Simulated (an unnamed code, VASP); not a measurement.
**Ag3Au: VASP beside the unnamed code**

```
Ag Au
1.0
     4.11109    0.00000    0.00000
     0.00000    4.11109    0.00000
     0.00000    0.00000    4.11109
Ag Au
3 1
Direct
  0.50000 0.00000 0.50000
  0.00000 0.50000 0.50000
  0.50000 0.50000 0.00000
  0.00000 0.00000 0.00000
```

Alike in both runs: task relaxation of cell and atoms; functional PBEsol; k mesh 5 × 5 × 5; no spin polarisation.

```csv
,VASP,unnamed code
version,VASP 6.6.1,unnamed code
potentials or method,"VASP PAW PBE potentials, release 64 (Ag, Au), cutoff 500 eV","plane waves, PAW"
occupations,"methfessel-paxton of order 1, width 0.1 eV",cold
valence electrons in the cell,44,76
```

VASP gave:

| Item | Value |
| --- | --- |
| relaxed volume (Å³/atom) | 16.81 |
| relaxed length of the cell vector where the two differ most in proportion (Å) | 4.066 |

Estimate the unnamed code's values.

relaxed volume (Å³/atom): 16.83; relaxed length of the cell vector where the two differ most in proportion (Å): 4.068.

VASP's potentials were made for PBE, not for PBEsol. VASP's potentials hold 44 valence electrons a cell and the unnamed code's 76, so a difference there can come from the potentials and not from the codes.

Neither program's run includes spin-orbit coupling.
